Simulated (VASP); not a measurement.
Runs of VASP 6.6.1 on KFeAs2. It takes space group I-4m2 (No. 119, tetragonal). Conventional cell: a = 3.961 Å, b = 3.961 Å, c = 12.766 Å, α = 90.00°, β = 90.00°, γ = 90.00°. Within 3.0 Å of As (site symmetry 2mm) lie 2 Fe at 2.23 Å. Within 3.0 Å of Fe (site symmetry -4m2) lie 4 As at 2.23 Å. Within 4.6 Å of K (site symmetry -4m2) lie 10 As at 3.54 to 4.22 Å and 4 Fe at 3.76 Å and 4 K at 3.96 Å. 

| spin | fixed moment (μB) | pressure (GPa) | moment (μB) | largest force (eV/Å) |
| --- | --- | --- | --- | --- |
| collinear, ferromagnetic start | 3.0 | 3.4 | 3.00 | 0.35 |
| collinear, zero start | 0.0 | 0.1 | 0.00 | 0.02 |
| collinear, ferromagnetic start | 3.8 | 4.9 | 3.80 | 0.52 |
| collinear, ferromagnetic start | 0.8 | (a) | 0.80 | 0.11 |

Alike in all rows: task single point; level PBE; potentials or basis VASP PAW PBE potentials, release 64 (As, Fe, K_sv); cell as given; k mesh 8 × 8 × 8; cutoff (eV) 520; smearing fermi-dirac 0.05 eV.

**Question.** Fill in the values left out.

**Answer.** (a) 0.4.

Caveats: the total moment is fixed, so each spin has its own Fermi level and the state may be an excited one (at least some runs); a cell with one magnetic atom can't hold antiferromagnetic order, which such compounds often take (at least some runs); the cell stands under pressure (at least some runs); the total moment is fixed, so each spin has its own Fermi level (at least some runs); the stress differs along the axes, from 1 to 7 GPa (at least some runs).

Cost: 4 timed runs behind this (PBE single point; inputs of 4 atoms) took 10 to 18 min of wall time each, on one MPI rank of AMD EPYC 9R45 (Zen 5) or Intel Xeon Platinum 8559C (Emerald Rapids). Launch command: `mpirun -np 1 vasp_std > vasp.out`. The hosts were shared with other jobs.
